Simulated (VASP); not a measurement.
# Cl (Pm-3n) in VASP: relaxation of cell and atoms with PBEsol

Aim: the relaxation of cell and atoms of Cl with PBEsol.

All numbers are computed with VASP 6.6.1; they aren't measurements. Logs are shortened: lines on timing, memory, paths and dates and some standing lists are left out, and cuts for length are marked.

## 1. The cell of the first run

It takes space group Pm-3n (No. 223, cubic). The conventional cell has a = 6.133 Å, b = 6.133 Å, c = 6.133 Å, α = 90.00°, β = 90.00°, γ = 90.00°. Cl (site symmetry m-3) has 12 Cl at 3.43 Å within 4.5 Å. Within 4.0 Å of Cl (site symmetry -4m2) lie 14 Cl at 3.07 to 3.76 Å.

## 2. Relaxation of cell and atoms, PBEsol

INCAR reads:

```
ALGO = Normal ; EDIFF = 1E-7
EDIFFG = -0.04 ; ENCUT = 500
GGA = PS ; GGA_COMPAT = F
IBRION = 2 ; ISIF = 3
ISMEAR = 0 ; LASPH = T
LCHARG = F ; LREAL = F
LWAVE = F ; NELM = 120
NELMIN = 4 ; NSW = 90
PREC = Accurate ; SIGMA = 0.1
```

KPOINTS reads:

```
k-points
0
Gamma
  4 4 4
```

POSCAR reads:

```
Cl
1.0
    6.1325604359      0.0000000000      0.0000000000
    0.0000000000      6.1325604359      0.0000000000
    0.0000000000      0.0000000000      6.1325604359
Cl
8
Direct
    0.5000000000      0.5000000000      0.5000000000
    0.0000000000      0.0000000000      0.0000000000
    0.2500000000      0.0000000000      0.5000000000
    0.5000000000      0.2500000000      0.0000000000
    0.5000000000      0.7500000000      0.0000000000
    0.7500000000      0.0000000000      0.5000000000
    0.0000000000      0.5000000000      0.7500000000
    0.0000000000      0.5000000000      0.2500000000
```

Potentials or basis: VASP PAW PBE potentials, release 64 (Cl).

Started as:

```bash
$ cat potpaw_PBE.64/Cl/POTCAR > POTCAR
$ mpirun -np 1 vasp_std > vasp.out
```

OUTCAR:

```text
EDIFF = 1E-7
   EDIFFG = -0.04
   ENCUT = 500
   GGA = PS
   IBRION = 2
   ISIF = 3
   ISMEAR = 0
   LASPH = T
   LREAL = F
   NELM = 120
   NELMIN = 4
   NSW = 90
   PREC = Accurate

 ion  position               nearest neighbor table
   1  0.500  0.500  0.500-
   2  0.000  0.000  0.000-
   3  0.250  0.000  0.500-
   4  0.500  0.250  0.000-
   5  0.500  0.750  0.000-
   6  0.750  0.000  0.500-
   7  0.000  0.500  0.750-
   8  0.000  0.500  0.250-

  LATTYP: Found a simple cubic cell.
 ALAT       =     6.1325604359

  Lattice vectors:

 A1 = (   6.1325604359,   0.0000000000,   0.0000000000)
 A2 = (   0.0000000000,   6.1325604359,   0.0000000000)
 A3 = (   0.0000000000,   0.0000000000,   6.1325604359)

Analysis of symmetry for initial positions (statically):
=====================================================================
 Subroutine PRICEL returns:
 Original cell was already a primitive cell.

 Routine SETGRP: Setting up the symmetry group for a
 simple cubic supercell.

 Subroutine GETGRP returns: Found 48 space group operations
 (whereof 24 operations were pure point group operations)
 out of a pool of 48 trial point group operations.

The static configuration has the point symmetry T_h .
 The point group associated with its full space group is O_h .

Analysis of symmetry for dynamics (positions and initial velocities):
=====================================================================
 Subroutine PRICEL returns:
 Original cell was already a primitive cell.

 Routine SETGRP: Setting up the symmetry group for a
 simple cubic supercell.

 Subroutine GETGRP returns: Found 48 space group operations
 (whereof 24 operations were pure point group operations)
 out of a pool of 48 trial point group operations.

The dynamic configuration has the point symmetry T_h .
 The point group associated with its full space group is O_h .

 Subroutine INISYM returns: Found 48 space group operations
 (whereof 24 operations are pure point group operations),
 and found     1 'primitive' translations

----------------------------------------------------------------------------------------

                                     Primitive cell

  volume of cell :     230.6352

  direct lattice vectors                    reciprocal lattice vectors
     6.132560436  0.000000000  0.000000000     0.163064027  0.000000000  0.000000000
     0.000000000  6.132560436  0.000000000     0.000000000  0.163064027  0.000000000
     0.000000000  0.000000000  6.132560436     0.000000000  0.000000000  0.163064027

  length of vectors
     6.132560436  6.132560436  6.132560436     0.163064027  0.163064027  0.163064027

  position of ions in fractional coordinates (direct lattice)
     0.500000000  0.500000000  0.500000000
     0.000000000  0.000000000  0.000000000
     0.250000000  0.000000000  0.500000000
     0.500000000  0.250000000  0.000000000
     0.500000000  0.750000000  0.000000000
     0.750000000  0.000000000  0.500000000
     0.000000000  0.500000000  0.750000000
     0.000000000  0.500000000  0.250000000

  ion indices of the primitive-cell ions
   primitive index   ion index
                 1           1
                 2           2
                 3           3
                 4           4
                 5           5
                 6           6
                 7           7
                 8           8

----------------------------------------------------------------------------------------

 KPOINTS: k-points

Automatic generation of k-mesh.
 Grid dimensions read from file:
 generate k-points for:    4    4    4

 Generating k-lattice:

  Cartesian coordinates                     Fractional coordinates (reciprocal lattice)
     0.040766007  0.000000000  0.000000000     0.250000000  0.000000000  0.000000000
     0.000000000  0.040766007  0.000000000     0.000000000  0.250000000  0.000000000
     0.000000000  0.000000000  0.040766007     0.000000000  0.000000000  0.250000000

  Length of vectors
     0.040766007  0.040766007  0.040766007

  Shift w.r.t. Gamma in fractional coordinates (k-lattice)
     0.000000000  0.000000000  0.000000000

 Subroutine IBZKPT returns following result:
 ===========================================

 Found     10 irreducible k-points:

 Following reciprocal coordinates:
            Coordinates               Weight
  0.000000  0.000000  0.000000      1.000000
  0.250000  0.000000  0.000000      6.000000
  0.500000  0.000000  0.000000      3.000000
  0.250000  0.250000  0.000000     12.000000
  0.500000  0.250000  0.000000     12.000000
  0.500000  0.500000  0.000000      3.000000
  0.250000  0.250000  0.250000      8.000000
  0.500000  0.250000  0.250000     12.000000
  0.500000  0.500000  0.250000      6.000000
  0.500000  0.500000  0.500000      1.000000
   k-points           NKPTS =     10   k-points in BZ     NKDIM =     10   number of bands    NBANDS=     33
   number of dos      NEDOS =    301   number of ions     NIONS =      8
   total plane-waves  NPLWV = 110592
   dimension x,y,z NGX =    48 NGY =   48 NGZ =   48
   dimension x,y,z NGXF=    96 NGYF=   96 NGZF=   96
   ions per type =               8
   NGX,Y,Z   is equivalent  to a cutoff of  13.01, 13.01, 13.01 a.u.
   NGXF,Y,Z  is equivalent  to a cutoff of  26.02, 26.02, 26.02 a.u.
 SYSTEM =  unknown system
   PREC   = accura    normal or accurate (medium, high low for compatibility)
   ISTART =      0    job   : 0-new  1-cont  2-samecut
   ICHARG =      2    charge: 1-file 2-atom 10-const
   ISPIN  =      1    spin polarized calculation?
   LNONCOLLINEAR =      F non collinear calculations
   LSORBIT =      F    spin-orbit coupling
   LASPH  =      T    aspherical Exc in radial PAW
   ENCUT  =  500.0 eV  36.75 Ry    6.06 a.u.  11.18 11.18 11.18*2*pi/ulx,y,z
   NELM   =    120;   NELMIN=  4; NELMDL= -5     # of ELM steps
   EDIFF  = 0.1E-06   stopping-criterion for ELM
   LREAL  =      F    real-space projection
   EDIFFG = -.4E-01   stopping-criterion for IOM
   NSW    =     90    number of steps for IOM
   IBRION =      2    ionic relax: 0-MD 1-quasi-New 2-CG
   NFREE  =      1    steps in history (QN), initial steepest desc. (CG)
   ISIF   =      3    stress and relaxation
   ISYM   =      2    0-nonsym 1-usesym 2-fastsym
   POTIM  = 0.5000    time-step for ionic-motion
   TEBEG  =    0.0;   TEEND  =   0.0 temperature during run
   PSTRESS=    0.0 pullay stress
   NELECT =      56.0000    total number of electrons
   NUPDOWN=      -1.0000    fix difference up-down
   EMIN   =  10.00;   EMAX   =-10.00  energy-range for DOS
   EFERMI =   0.00;   METHOD = LEGACY
   ISMEAR =     0;   SIGMA  =   0.10  broadening in eV -4-tet -1-fermi 0-gaus
   EFERMI_NEDOS =   21; number of points for ismear=-14 and -15
   IALGO  =     38    algorithm
   IMIX   =      4    mixing-type and parameters
     AMIX     =   0.40;   BMIX     =  1.00
     AMIX_MAG =   1.60;   BMIX_MAG =  1.00
  volume/ion in A,a.u.               =      28.83       194.55
  Fermi-wavevector in a.u.,A,eV,Ry     =   1.021321  1.930017 14.192196  1.043097
  Thomas-Fermi vector in A             =   2.154939
   LORBIT       =      0    0 simple, 1 ext, 2 COOP (PROOUT), +10 PAW based schemes
   GGA     = PS    functional components
   LHFCALC =     F    Hartree Fock is set to
   AEXX    =    0.0000 exact exchange contribution
   IVDW    =     0    specifies the selected vdW correction
   LEPSILON=     F    determine dielectric tensor
   LRPA    =     F    only Hartree local field effects (RPA)
 conjugate gradient relaxation of ions
 non-spin polarized calculation
 Gauss-broadening in eV      SIGMA  =   0.10
  energy-cutoff  :      500.00
  volume of cell :      230.64
 maximum number of plane-waves:      5904
 NGX is ok and might be reduce to    48

--------------------------------------- Ionic step        1  -------------------------------------------

 number of electron      56.0000034 magnetization

 Free energy of the ion-electron system (eV)
  ---------------------------------------------------
  ext. energy  EPLUGINS =         0.00000000
  ---------------------------------------------------
  free energy    TOTEN  =        -7.88231614 eV

  energy without entropy =       -7.76713177  energy(sigma->0) =       -7.82472395

 E-fermi :  -1.3332     XC(G=0):  -8.3248

 val. band max:       -1.3418135536   @ k =   0.2500   0.2500   0.2500
 cond. band min:      -1.3174988235   @ k =   0.5000   0.5000   0.2500
 fundamental gap:      0.0243147301
 Fermi energy:        -1.3331933832

 k-point     1 :       0.0000    0.0000    0.0000
  band No.  band energies     occupation
      1     -15.1339      2.00000
      2     -14.5390      2.00000
      3     -14.5390      2.00000
      4     -14.3625      2.00000
      5     -14.0847      2.00000
      6     -13.9912      2.00000
[... 472 lines left out ...]
  energy  without entropy=       -7.1565470279  energy(sigma->0) =       -7.17230702

--------------------------------------- Ionic step        4  -------------------------------------------

 number of electron      55.9999982 magnetization

 E-fermi :   1.5938     XC(G=0):  -9.7559

 val. band max:        1.5794171484   @ k =   0.2500   0.2500   0.2500
 cond. band min:       1.6249642624   @ k =   0.5000   0.5000   0.2500
 fundamental gap:      0.0455471141
 Fermi energy:         1.5938416318

 k-point     1 :       0.0000    0.0000    0.0000
  band No.  band energies     occupation
      1     -13.7460      2.00000
      2     -12.4828      2.00000
      3     -12.4828      2.00000
      4     -12.0684      2.00000
      5     -11.4473      2.00000
      6     -11.4229      2.00000
[... 388 lines left out ...]
  energy  without entropy=      -10.0662610394  energy(sigma->0) =      -10.09537638

--------------------------------------- Ionic step        5  -------------------------------------------

 number of electron      55.9999985 magnetization

 E-fermi :   3.7228     XC(G=0): -10.6050

 val. band max:        3.7080516445   @ k =   0.2500   0.2500   0.2500
 cond. band min:       3.7659532643   @ k =   0.5000   0.5000   0.2500
 fundamental gap:      0.0579016198
 Fermi energy:         3.7227956709

 k-point     1 :       0.0000    0.0000    0.0000
  band No.  band energies     occupation
      1     -12.9020      2.00000
      2     -11.0550      2.00000
      3     -11.0550      2.00000
      4     -10.4861      2.00000
      5      -9.5778      2.00000
      6      -9.5778      2.00000
[... 430 lines left out ...]
  energy  without entropy=      -10.3638031220  energy(sigma->0) =      -10.38578077

--------------------------------------- Ionic step        7  -------------------------------------------

 number of electron      56.0000005 magnetization

 Free energy of the ion-electron system (eV)
  ---------------------------------------------------
  ext. energy  EPLUGINS =         0.00000000
  ---------------------------------------------------
  free energy    TOTEN  =       -10.41050203 eV

  energy without entropy =      -10.36755335  energy(sigma->0) =      -10.38902769

 E-fermi :   3.0397     XC(G=0): -10.3452

 val. band max:        3.0245548715   @ k =   0.2500   0.2500   0.2500
 cond. band min:       3.0790395580   @ k =   0.5000   0.5000   0.2500
 fundamental gap:      0.0544846864
 Fermi energy:         3.0396579320

 k-point     1 :       0.0000    0.0000    0.0000
  band No.  band energies     occupation
      1     -13.1608      2.00000
      2     -11.5087      2.00000
      3     -11.5087      2.00000
      4     -10.9839      2.00000
      5     -10.1679      2.00000
      6     -10.1679      2.00000
[... 384 lines left out ...]
  FREE ENERGIE OF THE ION-ELECTRON SYSTEM (eV)
  ---------------------------------------------------
  free  energy   TOTEN  =       -10.4105020343 eV

  energy  without entropy=      -10.3675533533  energy(sigma->0) =      -10.38902769

 reached required accuracy - stopping structural energy minimisation
```

It took 12 min on 1 thread of Oxide Virtual Turin-like, shared host; peak memory 0.3 GiB.

Results:

```yaml
Free_energy: -10.4105 eV
Relaxed_volume: 18.92 Å³/atom
Relaxed_cell: a = 5.329 Å, b = 5.329 Å, c = 5.329 Å, α = 90.00°, β = 90.00°, γ = 90.00°
Space_group_after_relaxing_to_0.1_Å: Pm-3n (No. 223)
Energy_gained_by_relaxing: 316.0 meV/atom
Ionic_steps: 7
Pressure_after_relaxing: 0.0 GPa
Band_gap_on_the_k_mesh: zero (bands 28 and 29 overlap by 0.97 eV)
```

Step by step:
| step | energy change (eV) | largest force (eV/Å) | pressure (GPa) | volume (Å³) |
| --- | --- | --- | --- | --- |
| 1 | 0.0000 | 0.0000 | -6.34 | 230.64 |
| 2 | -1.4393 | 0.0000 | -6.13 | 194.59 |
| 3 | 0.6942 | 0.0000 | 33.50 | 109.32 |
| 4 | -2.2422 | 0.0000 | -4.17 | 170.56 |
| 5 | -2.4670 | 0.0000 | 2.74 | 143.67 |
| 6 | -2.5254 | 0.0000 | -0.52 | 152.90 |
| 7 | -2.5282 | 0.0000 | -0.04 | 151.33 |

Final structure:
```
Cl
1.0
     5.32898    0.00000    0.00000
     0.00000    5.32898    0.00000
     0.00000    0.00000    5.32898
Cl
8
Direct
  0.50000 0.50000 0.50000
  0.00000 0.00000 0.00000
  0.25000 0.00000 0.50000
  0.50000 0.25000 0.00000
  0.50000 0.75000 0.00000
  0.75000 0.00000 0.50000
  0.00000 0.50000 0.75000
  0.00000 0.50000 0.25000
```

Caveat: the volume moved by over 15 % at a fixed basis, so the end points are rough; the PAW data sets were made with another functional, which shifts forces and pressure a little.

The gap in the log of VASP goes by the Fermi energy; the results here count the filled bands.